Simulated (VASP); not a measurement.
# Mo4N in VASP: notebook

Mo4N is run at these levels: PBEsol; tasks: single point.

Everything below comes from runs of VASP 6.6.1. Logs are shortened: lines on timing, memory, paths and dates and some standing lists are left out, and cuts for length are marked.

## (1) The cell of the first run

The cell holds a slab with vacuum, 5 atoms: a = 3.129 Å, b = 3.129 Å, c = 20.043 Å, α = 90.00°, β = 90.00°, γ = 90.00°.

## (2) Single point, PBEsol

The input, INCAR:

```
SYSTEM = Mo4N
ALGO = Normal ; DIPOL = 0.5 0.5 0.353
EDIFF = 1E-7 ; ENCUT = 520
GGA = PS ; IDIPOL = 3
ISIF = 2 ; ISMEAR = 0
LASPH = .TRUE. ; LCHARG = .TRUE.
LDIPOL = .TRUE. ; LELF = .TRUE.
LREAL = .FALSE. ; LVACPOTAV = .TRUE.
LVHAR = .TRUE. ; LWAVE = .FALSE.
NBANDS = 38 ; NELM = 100
PREC = Accurate ; SIGMA = 0.1
```

The input, KPOINTS:

```
k-points
0
G
  9 9 1
  0 0 0
```

The input, POSCAR:

```
Mo4N
1.0
    3.1294301619      0.0000000000      0.0000000000
    0.0000000000      3.1294301619      0.0000000000
    0.0000000000      0.0000000000     20.0433475232
Mo N
4 1
Direct
    0.5000000000      0.5000000000      0.1995674622
    0.0000000000      0.0000000000      0.2776340167
    0.5000000000      0.5000000000      0.3579998484
    0.0000000000      0.0000000000      0.4262435461
    0.0000000000      0.2500000000      0.5018981157
```

Potentials or basis: VASP PAW PBE potentials, release 64 (Mo_sv, N).

The run is started by

```
$ cat potpaw_PBE.64/Mo_sv/POTCAR potpaw_PBE.64/N/POTCAR > POTCAR
$ mpirun -np 1 vasp_std > vasp.out
```

OUTCAR:

```text
SYSTEM = Mo4N
   EDIFF = 1E-7
   ENCUT = 520
   GGA = PS
   ISIF = 2
   ISMEAR = 0
   LASPH = .TRUE.
   LREAL = .FALSE.
   NELM = 100
   PREC = Accurate

 ion  position               nearest neighbor table
   1  0.500  0.500  0.200-   2 2.71   2 2.71   2 2.71   2 2.71   3 3.18
   2  0.000  0.000  0.278-   1 2.71   1 2.71   1 2.71   1 2.71   3 2.74   3 2.74   3 2.74   3 2.74
                             4 2.98
   3  0.500  0.500  0.358-   4 2.60   4 2.60   4 2.60   4 2.60   2 2.74   2 2.74   2 2.74   2 2.74
                             1 3.18
   4  0.000  0.000  0.426-   5 1.71   3 2.60   3 2.60   3 2.60   3 2.60   2 2.98
   5  0.000  0.250  0.502-   4 1.71

  LATTYP: Found a simple tetragonal cell.
 ALAT       =     3.1294301619
 C/A-ratio  =     6.4047914433

  Lattice vectors:

 A1 = (   3.1294301619,   0.0000000000,   0.0000000000)
 A2 = (   0.0000000000,   3.1294301619,   0.0000000000)
 A3 = (   0.0000000000,   0.0000000000,  20.0433475232)

Analysis of symmetry for initial positions (statically):
=====================================================================
 Subroutine PRICEL returns:
 Original cell was already a primitive cell.

 Routine SETGRP: Setting up the symmetry group for a
 simple tetragonal supercell.

 Subroutine GETGRP returns: Found  2 space group operations
 (whereof  2 operations were pure point group operations)
 out of a pool of 16 trial point group operations.

The static configuration has the point symmetry C_1h.

Analysis of symmetry for dynamics (positions and initial velocities):
=====================================================================
 Subroutine PRICEL returns:
 Original cell was already a primitive cell.

 Routine SETGRP: Setting up the symmetry group for a
 simple tetragonal supercell.

 Subroutine GETGRP returns: Found  2 space group operations
 (whereof  2 operations were pure point group operations)
 out of a pool of 16 trial point group operations.

The dynamic configuration has the point symmetry C_1h.

 Subroutine INISYM returns: Found  2 space group operations
 (whereof  2 operations are pure point group operations),
 and found     1 'primitive' translations

----------------------------------------------------------------------------------------

                                     Primitive cell

  volume of cell :     196.2912

  direct lattice vectors                    reciprocal lattice vectors
     3.129430162  0.000000000  0.000000000     0.319546994  0.000000000  0.000000000
     0.000000000  3.129430162  0.000000000     0.000000000  0.319546994  0.000000000
[... 99 lines left out ...]
   TEBEG  =    0.0;   TEEND  =   0.0 temperature during run
   PSTRESS=    0.0 pullay stress
   NELECT =      61.0000    total number of electrons
   NUPDOWN=      -1.0000    fix difference up-down
   EMIN   =  10.00;   EMAX   =-10.00  energy-range for DOS
   EFERMI =   0.00;   METHOD = LEGACY
   ISMEAR =     0;   SIGMA  =   0.10  broadening in eV -4-tet -1-fermi 0-gaus
   EFERMI_NEDOS =   21; number of points for ismear=-14 and -15
   IALGO  =     38    algorithm
   IMIX   =      4    mixing-type and parameters
     AMIX     =   0.40;   BMIX     =  1.00
     AMIX_MAG =   1.60;   BMIX_MAG =  1.00
  volume/ion in A,a.u.               =      39.26       264.93
  Fermi-wavevector in a.u.,A,eV,Ry     =   1.108880  2.095479 16.729923  1.229615
  Thomas-Fermi vector in A             =   2.245413
   LORBIT       =      0    0 simple, 1 ext, 2 COOP (PROOUT), +10 PAW based schemes
   GGA     = PS    functional components
   LHFCALC =     F    Hartree Fock is set to
   AEXX    =    0.0000 exact exchange contribution
   IVDW    =     0    specifies the selected vdW correction
   LEPSILON=     F    determine dielectric tensor
   LRPA    =     F    only Hartree local field effects (RPA)
 non-spin polarized calculation
 Gauss-broadening in eV      SIGMA  =   0.10
  energy-cutoff  :      520.00
  volume of cell :      196.29
 maximum number of plane-waves:      5322
   NGX = 11   NGY = 11   NGZ = 75

 dipolmoment           0.000000      0.000000     -0.318716 electrons x Angstroem

 number of electron      60.9999997 magnetization

 dipolmoment           0.000000      0.000000      0.192842 electrons x Angstroem

 Free energy of the ion-electron system (eV)
  ---------------------------------------------------
  ext. energy  EPLUGINS =         0.00000000
  ---------------------------------------------------
  free energy    TOTEN  =       -50.22789298 eV

  energy without entropy =      -50.20215701  energy(sigma->0) =      -50.21502500

 E-fermi :   0.3348     XC(G=0):  -5.7633

 val. band max:        0.3256303967   @ k =   0.2222   0.0000   0.0000
 cond. band min:       0.3686144677   @ k =   0.2222   0.2222   0.0000
 fundamental gap:      0.0429840710
 Fermi energy:         0.3347531630

 k-point     1 :       0.0000    0.0000    0.0000
  band No.  band energies     occupation
      1     -60.5450      2.00000
      2     -60.3441      2.00000
      3     -60.1996      2.00000
      4     -59.9312      2.00000
      5     -34.8925      2.00000
      6     -34.8475      2.00000
[... 973 lines left out ...]
     37       3.1069      0.00000
     38       3.2240      0.00000

 [... further k-points ...]

------------------------ aborting loop because EDIFF is reached ----------------------------------------

  FORCE on cell =-STRESS in cart. coord.  units (eV):
  Direction    XX          YY          ZZ          XY          YZ          ZX
  --------------------------------------------------------------------------------------
  -------------------------------------------------------------------------------------
  Total       -1.1558700     -3.0270634      1.2716828      0.0000000      2.1197841      0.0000000
  in kB       -9.4344974    -24.7076429     10.3797910      0.0000000     17.3022038      0.0000000
  external PRESSURE =      -7.9207831 kB  Pullay stress =       0.0000000 kB

 VOLUME and BASIS-vectors are now :
 -----------------------------------------------------------------------------
  energy-cutoff  :      520.00
  volume of cell :      196.29
      direct lattice vectors                 reciprocal lattice vectors
     3.129430162  0.000000000  0.000000000     0.319546994  0.000000000  0.000000000
     0.000000000  3.129430162  0.000000000     0.000000000  0.319546994  0.000000000
     0.000000000  0.000000000 20.043347523     0.000000000  0.000000000  0.049891866

 POSITION                                       TOTAL-FORCE (eV/Angst)
 -----------------------------------------------------------------------------------
      1.56472      1.56472      4.00000         0.000000     -0.183708      1.818290
      0.00000      0.00000      5.56472         0.000000      0.326701     -1.824760
      1.56472      1.56472      7.17552         0.000000     -0.712287     -2.897965
      0.00000      0.00000      8.54335         0.000000     -0.279524      2.796715
      0.00000      0.78236     10.05972         0.000000      0.848819      0.107720
 -----------------------------------------------------------------------------------
    total drift:                                0.000000     -0.000008      0.000389

  FREE ENERGIE OF THE ION-ELECTRON SYSTEM (eV)
  ---------------------------------------------------
  free  energy   TOTEN  =       -50.2278929781 eV

  energy  without entropy=      -50.2021570120  energy(sigma->0) =      -50.21502500

 vacuum level on the upper side and lower side of the slab         7.902         4.339
```

stdout:

```text
POSCAR found type information on POSCAR MoN
 POSCAR found :  2 types and       5 ions
 scaLAPACK will be used
 -----------------------------------------------------------------------------
|                                                                             |
[... 23 lines left out ...]
|     field-free region was found. Please increase the size of  your cell     |
|     in the dimension of the dipole correction to obtain accurate            |
|     workfunction values.                                                    |
|                                                                             |
 -----------------------------------------------------------------------------
```

Run time: 5.9 min. Hardware: 1 thread of AMD EPYC 7R13, shared host; peak memory 0.36 GiB.

Results:

* Free energy: -50.2279 eV
* Largest force: 2.984 eV/Å
* Band gap on the k mesh: zero (an odd number of electrons rules out a gap without spin polarisation)

Forces on the atoms (eV/Å):
```
Mo   0.000 -0.184  1.818
Mo   0.000  0.327 -1.825
Mo   0.000 -0.712 -2.898
Mo   0.000 -0.280  2.797
N    0.000  0.849  0.108
```

Caveat: the PAW data sets were made with another functional, which shifts forces and pressure a little.

## (3) Single point, PBEsol

The input, INCAR:

```
SYSTEM = Mo4N
ALGO = Normal
DIPOL = 0.5 0.5 0.345
EDIFF = 1E-7
ENCUT = 520
GGA = PS
IDIPOL = 3
ISIF = 2
ISMEAR = 0
LASPH = .TRUE.
LCHARG = .FALSE.
LDIPOL = .TRUE.
LREAL = .FALSE.
LWAVE = .FALSE.
NBANDS = 38
NELM = 60
PREC = Accurate
SIGMA = 0.1
```

KPOINTS is that of step 2.

Changes to POSCAR since step 2:

```diff
@@ -12,2 +12,2 @@
     0.0000000000      0.0000000000      0.4262435461
-    0.0000000000      0.2500000000      0.5018981157
+    0.2500000000      0.5000000000      0.4636516671
```

Potentials or basis: VASP PAW PBE potentials, release 64 (Mo_sv, N).

The run is started by

```
$ cat potpaw_PBE.64/Mo_sv/POTCAR potpaw_PBE.64/N/POTCAR > POTCAR
$ mpirun -np 1 vasp_std > vasp.out
```

It took 5.5 min on 1 thread of AMD EPYC 7R13, shared host; peak memory 0.36 GiB.

It converged, with:

```yaml
Free_energy: -52.1981 eV
Largest_force: 3.072 eV/Å
Band_gap_on_the_k_mesh: zero (an odd number of electrons rules out a gap without spin polarisation)
```

Forces in eV/Å, atoms in the order of the input:
```
Mo  -0.124  0.000  1.709
Mo   0.456  0.000 -1.662
Mo  -1.365  0.000 -2.752
Mo  -0.131  0.000  2.667
N    1.165  0.000  0.038
```

Levels at points of the mesh, in eV from the Fermi level:
```csv
k point,band 27,band 28,band 29,band 30,band 31,band 32,band 33,band 34,band 35,band 36
"(0.00, 0.00, 0.00)",-1.41,-1.15,-0.79,-0.35,-0.10,0.05,0.26,0.28,1.30,1.50
```

Caveat: the PAW data sets were made with another functional, which shifts forces and pressure a little.

## (4) Single point, PBEsol

The input, INCAR:

```
PREC     = Accurate       # precision mode
ENCUT    = 520            # plane-wave cutoff, eV
EDIFF    = 1E-6           # SCF threshold, eV
ISMEAR   = 0              # smearing method
SIGMA    = 0.1            # smearing width, eV
LREAL    = False          # projectors in reciprocal space
LASPH    = True           # aspherical terms in the spheres
NELM     = 60             # most SCF steps
ALGO     = Normal         # electronic algorithm
ISIF     = 2              # what is computed and relaxed
LWAVE    = False          # write WAVECAR
LCHARG   = False          # write CHGCAR
LDIPOL   = True         
IDIPOL   = 3            
DIPOL    = 0.5 0.5 0.354
GGA      = PS             # functional
NBANDS   = 38             # bands
```

The input, KPOINTS:

```
regular mesh
0
Gamma
  9 9 1
```

Changes to POSCAR since step 3:

```diff
@@ -12,2 +12,2 @@
     0.0000000000      0.0000000000      0.4262435461
-    0.2500000000      0.5000000000      0.4636516671
+    0.0000000000      0.1250000000      0.5085189271
```

Potentials or basis: VASP PAW PBE potentials, release 64 (Mo_sv, N).

The run is started by

```
$ cat potpaw_PBE.64/Mo_sv/POTCAR potpaw_PBE.64/N/POTCAR > POTCAR
$ mpirun -np 1 vasp_std > vasp.out
```

OUTCAR:

```text
PREC = Accurate
   ENCUT = 520
   EDIFF = 1E-6
   ISMEAR = 0
   LREAL = False
   LASPH = True
   NELM = 60
   ISIF = 2
   GGA = PS

 ion  position               nearest neighbor table
   1  0.500  0.500  0.200-   2 2.71   2 2.71   2 2.71   2 2.71   3 3.18
   2  0.000  0.000  0.278-   1 2.71   1 2.71   1 2.71   1 2.71   3 2.74   3 2.74   3 2.74   3 2.74
                             4 2.98
   3  0.500  0.500  0.358-   4 2.60   4 2.60   4 2.60   4 2.60   2 2.74   2 2.74   2 2.74   2 2.74
                             1 3.18
   4  0.000  0.000  0.426-   5 1.69   3 2.60   3 2.60   3 2.60   3 2.60   2 2.98
   5  0.000  0.125  0.509-   4 1.69

  LATTYP: Found a simple tetragonal cell.
 ALAT       =     3.1294301619
 C/A-ratio  =     6.4047914433
[... 1191 lines left out ...]
  Total       -1.6113337     -2.0429376      1.6099835      0.0000000      0.5754592      0.0000000
  in kB      -13.1521058    -16.6749639     13.1410851      0.0000000      4.6970409      0.0000000
  external PRESSURE =      -5.5619949 kB  Pullay stress =       0.0000000 kB

 VOLUME and BASIS-vectors are now :
 -----------------------------------------------------------------------------
  energy-cutoff  :      520.00
  volume of cell :      196.29
      direct lattice vectors                 reciprocal lattice vectors
     3.129430162  0.000000000  0.000000000     0.319546994  0.000000000  0.000000000
     0.000000000  3.129430162  0.000000000     0.000000000  0.319546994  0.000000000
     0.000000000  0.000000000 20.043347523     0.000000000  0.000000000  0.049891866

 POSITION                                       TOTAL-FORCE (eV/Angst)
 -----------------------------------------------------------------------------------
      1.56472      1.56472      4.00000         0.000000     -0.034026      1.692445
      0.00000      0.00000      5.56472         0.000000      0.145687     -1.800505
      1.56472      1.56472      7.17552         0.000000     -0.442352     -2.743725
      0.00000      0.00000      8.54335         0.000000      0.177860      2.723333
      0.00000      0.39118     10.19242         0.000000      0.152831      0.128451
 -----------------------------------------------------------------------------------
    total drift:                                0.000000      0.000033      0.001086

  FREE ENERGIE OF THE ION-ELECTRON SYSTEM (eV)
  ---------------------------------------------------
  free  energy   TOTEN  =       -50.0703662186 eV

  energy  without entropy=      -50.0406606778  energy(sigma->0) =      -50.05551345

 vacuum level on the upper side and lower side of the slab         8.033         4.031
```

OSZICAR:

```text
N       E                     dE             d eps       ncg     rms          rms(c)
DAV:   1     0.633599904039E+03    0.63360E+03   -0.38022E+04  2388   0.144E+03
DAV:   2    -0.300134384895E+02   -0.66361E+03   -0.64809E+03  2254   0.434E+02
DAV:   3    -0.556135430211E+02   -0.25600E+02   -0.24577E+02  2444   0.764E+01
[... 23 lines left out ...]
DAV:  27    -0.500703310505E+02   -0.16992E-04   -0.17266E-06  1626   0.537E-03    0.111E-02
DAV:  28    -0.500703494570E+02   -0.18407E-04   -0.30497E-06  1652   0.858E-03    0.479E-03
DAV:  29    -0.500703563408E+02   -0.68838E-05   -0.70582E-07  1244   0.476E-03    0.437E-03
DAV:  30    -0.500703633869E+02   -0.70461E-05   -0.18936E-06  1624   0.795E-03    0.287E-03
DAV:  31    -0.500703657169E+02   -0.23300E-05   -0.27319E-07  1158   0.275E-03    0.208E-03
DAV:  32    -0.500703662186E+02   -0.50174E-06   -0.15426E-07   992   0.157E-03
   1 F= -.50070366E+02 E0= -.50055513E+02  d E =-.297055E-01
```

Run time: 5.2 min. Hardware: 1 thread of AMD EPYC 7R13, shared host; peak memory 0.36 GiB.

What came out:

- Free energy: -50.0704 eV
- Largest force: 2.779 eV/Å
- Band gap on the k mesh: zero (an odd number of electrons rules out a gap without spin polarisation)

Forces on the atoms (eV/Å):
```
Mo   0.000 -0.034  1.692
Mo   0.000  0.146 -1.801
Mo   0.000 -0.442 -2.744
Mo   0.000  0.178  2.723
N    0.000  0.153  0.128
```

Caveat: the PAW data sets were made with another functional, which shifts forces and pressure a little.

## (5) Overview

```csv
cell,gap on the mesh (eV),largest force (eV/Å)
"as given, atomic positions A",none,2.98
"as given, atomic positions B",none,3.07
"as given, atomic positions C",none,2.78
```

Alike in all rows: task single point; level PBEsol; potentials or basis VASP PAW PBE potentials, release 64 (Mo_sv, N); no spin polarisation; k mesh 9 × 9 × 1; cutoff (eV) 520; smearing gaussian 0.1 eV.

Caveats: the PAW data sets were made with another functional, which shifts forces and pressure a little.

Absolute energies hang on the potentials; compare differences alone.

The gap in the log of VASP goes by the Fermi energy; the results here count the filled bands.